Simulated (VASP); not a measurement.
# Ni (Pm-3m) in VASP: notebook

The runs below take Ni through single point, with r2SCAN.

Program: VASP 6.6.1. These are calculated values, not measurements. Logs are shortened: lines on timing, memory, paths and dates and some standing lists are left out, and cuts for length are marked.

### 1 The cell of the first run

Symmetry: Pm-3m, No. 221, cubic system. The conventional cell has a = 2.292 Å, b = 2.292 Å, c = 2.292 Å, α = 90.00°, β = 90.00°, γ = 90.00°. Ni (site symmetry m-3m) has 6 Ni at 2.29 Å within 3.0 Å.

### 2 Single point, r2SCAN

The input, POSCAR:

```
Ni
1.0
    2.2921012418      0.0000000000      0.0000000000
    0.0000000000      2.2921012418      0.0000000000
    0.0000000000      0.0000000000      2.2921012418
Ni
1
Direct
    0.0000000000      0.0000000000      0.0000000000
```

The input, INCAR.step1:

```
SYSTEM = Ni
PREC = Accurate ; ENCUT = 660
ISMEAR = -1 ; SIGMA = 0.1
LREAL = .False. ; LASPH = .True.
NELM = 120 ; NBANDS = 11
GGA = PE ; ALGO = Normal
EDIFF = 1E-5 ; LWAVE = .True.
LCHARG = .False. ; GGA_COMPAT = .False.
```

The input, INCAR.step2:

```
SYSTEM = Ni
PREC = Accurate ; ENCUT = 660
EDIFF = 1E-6 ; ISMEAR = -1
SIGMA = 0.1 ; LREAL = .False.
LASPH = .True. ; NELM = 120
ALGO = Normal ; ISIF = 2
LWAVE = .False. ; LCHARG = .False.
METAGGA = R2SCAN ; LMIXTAU = .True.
NBANDS = 11 ; ISTART = 1
GGA_COMPAT = .False.
```

The input, KPOINTS:

```
regular mesh
0
Gamma
  7 7 7
  0 0 0
```

Potentials or basis: VASP PAW PBE potentials, release 64 (Ni).

Launch:

```
cat potpaw_PBE.64/Ni/POTCAR > POTCAR
cp INCAR.step1 INCAR
mpirun -np 1 vasp_std > vasp.out
cp INCAR.step2 INCAR
mpirun -np 1 vasp_std > vasp.out
```

OUTCAR:

```text
SYSTEM = Ni
   PREC = Accurate
   ENCUT = 660
   EDIFF = 1E-6
   ISMEAR = -1
   LREAL = .False.
   LASPH = .True.
   NELM = 120
   ISIF = 2
   METAGGA = R2SCAN
   ISTART = 1

 ion  position               nearest neighbor table
   1  0.000  0.000  0.000-

  LATTYP: Found a simple cubic cell.
 ALAT       =     2.2921012418

  Lattice vectors:

 A1 = (   2.2921012418,   0.0000000000,   0.0000000000)
 A2 = (   0.0000000000,   2.2921012418,   0.0000000000)
 A3 = (   0.0000000000,   0.0000000000,   2.2921012418)

Analysis of symmetry for initial positions (statically):
=====================================================================
 Subroutine PRICEL returns:
 Original cell was already a primitive cell.

 Routine SETGRP: Setting up the symmetry group for a
 simple cubic supercell.

 Subroutine GETGRP returns: Found 48 space group operations
 (whereof 48 operations were pure point group operations)
 out of a pool of 48 trial point group operations.

The static configuration has the point symmetry O_h .

Analysis of symmetry for dynamics (positions and initial velocities):
=====================================================================
 Subroutine PRICEL returns:
 Original cell was already a primitive cell.

 Routine SETGRP: Setting up the symmetry group for a
 simple cubic supercell.

 Subroutine GETGRP returns: Found 48 space group operations
 (whereof 48 operations were pure point group operations)
 out of a pool of 48 trial point group operations.

The dynamic configuration has the point symmetry O_h .

 Subroutine INISYM returns: Found 48 space group operations
 (whereof 48 operations are pure point group operations),
 and found     1 'primitive' translations

----------------------------------------------------------------------------------------

                                     Primitive cell

  volume of cell :      12.0421

  direct lattice vectors                    reciprocal lattice vectors
     2.292101242  0.000000000  0.000000000     0.436280903  0.000000000  0.000000000
     0.000000000  2.292101242  0.000000000     0.000000000  0.436280903  0.000000000
     0.000000000  0.000000000  2.292101242     0.000000000  0.000000000  0.436280903

  length of vectors
     2.292101242  2.292101242  2.292101242     0.436280903  0.436280903  0.436280903

  position of ions in fractional coordinates (direct lattice)
     0.000000000  0.000000000  0.000000000

  ion indices of the primitive-cell ions
[... 74 lines left out ...]
   NFREE  =      0    steps in history (QN), initial steepest desc. (CG)
   ISIF   =      2    stress and relaxation
   ISYM   =      2    0-nonsym 1-usesym 2-fastsym
   POTIM  = 0.5000    time-step for ionic-motion
   TEBEG  =    0.0;   TEEND  =   0.0 temperature during run
   PSTRESS=    0.0 pullay stress
   NELECT =      10.0000    total number of electrons
   NUPDOWN=      -1.0000    fix difference up-down
   EMIN   =  10.00;   EMAX   =-10.00  energy-range for DOS
   EFERMI =   0.00;   METHOD = LEGACY
   ISMEAR =    -1;   SIGMA  =   0.10  broadening in eV -4-tet -1-fermi 0-gaus
   EFERMI_NEDOS =   21; number of points for ismear=-14 and -15
   IALGO  =     38    algorithm
   IMIX   =      4    mixing-type and parameters
     AMIX     =   0.40;   BMIX     =  1.00
     AMIX_MAG =   1.60;   BMIX_MAG =  1.00
  volume/ion in A,a.u.               =      12.04        81.26
  Fermi-wavevector in a.u.,A,eV,Ry     =   1.538772  2.907858 32.216151  2.367820
  Thomas-Fermi vector in A             =   2.645094
   LORBIT       =      0    0 simple, 1 ext, 2 COOP (PROOUT), +10 PAW based schemes
   METAGGA = R2SCAN    functional components
   LHFCALC =     F    Hartree Fock is set to
   AEXX    =    0.0000 exact exchange contribution
   IVDW    =     0    specifies the selected vdW correction
   LEPSILON=     F    determine dielectric tensor
   LRPA    =     F    only Hartree local field effects (RPA)
 non-spin polarized calculation
  energy-cutoff  :      660.00
  volume of cell :       12.04
 maximum number of plane-waves:       474
 NGX is ok and might be reduce to    20
   NGX =  9   NGY =  9   NGZ =  9

 number of electron      10.0000008 magnetization

 Free energy of the ion-electron system (eV)
  ---------------------------------------------------
  ext. energy  EPLUGINS =         0.00000000
  ---------------------------------------------------
  free energy    TOTEN  =       -11.19934383 eV

  energy without entropy =      -11.14535984  energy(sigma->0) =      -11.17235184

 E-fermi :   7.8219     XC(G=0): -13.4485

 val. band max:        7.7170108672   @ k =   0.4286   0.1429   0.0000
 cond. band min:       7.8241438983   @ k =   0.0000   0.0000   0.0000
 fundamental gap:      0.1071330311
 Fermi energy:         7.8218894825

 k-point     1 :       0.0000    0.0000    0.0000
  band No.  band energies     occupation
      1      -0.6008      2.00000
      2       4.2748      2.00000
      3       4.2748      2.00000
      4       7.8241      0.98873
      5       7.8241      0.98871
      6       7.8241      0.98871
      7      28.8383      0.00000
      8      28.8383      0.00000
      9      28.8383      0.00000
     10      32.5729      0.00000
     11      32.5729      0.00000
[... 253 lines left out ...]
 k-point    20 :       0.4286    0.4286    0.4286
  band No.  band energies     occupation
      1       4.5454      2.00000
      2       4.7540      2.00000
      3       4.7540      2.00000
      4       8.4635      0.00326
      5       8.4635      0.00326
      6      17.5114      0.00000
      7      20.5639      0.00000
      8      20.5639      0.00000
      9      22.6574      0.00000
     10      27.0612      0.00000
     11      27.0612      0.00000

------------------------ aborting loop because EDIFF is reached ----------------------------------------

  FORCE on cell =-STRESS in cart. coord.  units (eV):
  Direction    XX          YY          ZZ          XY          YZ          ZX
  --------------------------------------------------------------------------------------
  -------------------------------------------------------------------------------------
  Total       -0.0150375     -0.0150375     -0.0150375      0.0000000     -0.0000000     -0.0000000
  in kB       -2.0007163     -2.0007163     -2.0007163      0.0000000     -0.0000000     -0.0000000
  external PRESSURE =      -2.0007163 kB  Pullay stress =       0.0000000 kB

 VOLUME and BASIS-vectors are now :
 -----------------------------------------------------------------------------
  energy-cutoff  :      660.00
  volume of cell :       12.04
      direct lattice vectors                 reciprocal lattice vectors
     2.292101242  0.000000000  0.000000000     0.436280903  0.000000000  0.000000000
     0.000000000  2.292101242  0.000000000     0.000000000  0.436280903  0.000000000
     0.000000000  0.000000000  2.292101242     0.000000000  0.000000000  0.436280903

 POSITION                                       TOTAL-FORCE (eV/Angst)
 -----------------------------------------------------------------------------------
      0.00000      0.00000      0.00000         0.000000      0.000000      0.000000
 -----------------------------------------------------------------------------------
    total drift:                               -0.000000      0.000000      0.000000

  FREE ENERGIE OF THE ION-ELECTRON SYSTEM (eV)
  ---------------------------------------------------
  free  energy   TOTEN  =       -11.1993438348 eV

  energy  without entropy=      -11.1453598366  energy(sigma->0) =      -11.17235184
```

It took 32 s on 1 thread of Intel Xeon 8259CL, shared host; peak memory 0.12 GiB.

Results:

```
Free energy            : -11.1993 eV
Pressure               : -0.2 GPa
Band gap on the k mesh : zero (band 5 reaches 8.46 eV, above the bottom of band 6 at 7.26 eV)
```

Caveat: the k points lie up to 0.39 Å⁻¹ apart; the PAW data sets were made with another functional, which shifts forces and pressure a little; the run has no spin polarisation. Spin polarisation is off, so any magnetic state and its effect on volume and gap are missing.

### 3 Single point, r2SCAN, collinear spin, ferromagnetic start

This run uses another cell than the first one, of 12.25 Å³/atom, 1.017 times its volume.

The input, POSCAR:

```
Ni
1.0
    2.3052625428      0.0000000000      0.0000000000
    0.0000000000      2.3052625428      0.0000000000
    0.0000000000      0.0000000000      2.3052625428
Ni
1
Direct
    0.0000000000      0.0000000000      0.0000000000
```

The input, INCAR.step1:

```
PREC     = Accurate       # precision mode
ENCUT    = 660            # plane-wave cutoff, eV
ISMEAR   = -1             # smearing method
SIGMA    = 0.1            # smearing width, eV
LREAL    = False          # projectors in reciprocal space
LASPH    = True           # aspherical terms in the spheres
NELM     = 200            # most SCF steps
ISPIN    = 2              # spin polarisation
MAGMOM   = 0.884          # initial moments
LMAXMIX  = 4              # l up to which the mixer works
NBANDS   = 15             # bands
GGA      = PE             # functional
ALGO     = Normal         # electronic algorithm
EDIFF    = 1E-5           # SCF threshold, eV
LWAVE    = True           # write WAVECAR
LCHARG   = False          # write CHGCAR
GGA_COMPAT= False
```

The input, INCAR.step2:

```
PREC     = Accurate       # precision mode
ENCUT    = 660            # plane-wave cutoff, eV
EDIFF    = 1E-6           # SCF threshold, eV
ISMEAR   = -1             # smearing method
SIGMA    = 0.1            # smearing width, eV
LREAL    = False          # projectors in reciprocal space
LASPH    = True           # aspherical terms in the spheres
NELM     = 200            # most SCF steps
ALGO     = Normal         # electronic algorithm
ISIF     = 2              # what is computed and relaxed
LWAVE    = False          # write WAVECAR
LCHARG   = False          # write CHGCAR
ISPIN    = 2              # spin polarisation
MAGMOM   = 0.884          # initial moments
LORBIT   = 11             # projections on sites
LMAXMIX  = 4              # l up to which the mixer works
METAGGA  = R2SCAN         # meta-GGA
LMIXTAU  = True         
NBANDS   = 15             # bands
ISTART   = 1            
GGA_COMPAT= False
```

The input, KPOINTS:

```
Automatic mesh
0
Gamma
  7 7 7
```

Potentials or basis: VASP PAW PBE potentials, release 64 (Ni).

Launch:

```
cat potpaw_PBE.64/Ni/POTCAR > POTCAR
cp INCAR.step1 INCAR
mpirun -np 1 vasp_std > vasp.out
cp INCAR.step2 INCAR
mpirun -np 1 vasp_std > vasp.out
```

It took 7.3 min on 1 thread of AMD EPYC 7R13, shared host; peak memory 0.11 GiB.

The run converged. Its results:

```
Free energy                                           : -11.1974 eV
Pressure                                              : -3.1 GPa
Band gap on the k mesh                                : zero (filled and empty bands overlap)
Net moment                                            : 0.00 μB per cell
Valence electrons inside the program's atomic spheres : Ni 9.35
```

Levels at points of the mesh, in eV from the Fermi level:
Spin up:
```tsv
k point	band 3	band 4	band 5	band 6	band 7	band 8
(0.00, 0.00, 0.00)	-3.46	0.00	0.00	0.00	20.80	20.80
```
Spin down:
```csv
k point,band 1,band 2,band 3,band 4,band 5,band 6,band 7,band 8,band 9,band 10
"(0.00, 0.00, 0.00)",-8.30,-3.46,-3.46,0.00,0.00,0.00,20.80,20.80,20.80,24.49
```

Caveat: the k points lie up to 0.39 Å⁻¹ apart; the PAW data sets were made with another functional, which shifts forces and pressure a little.
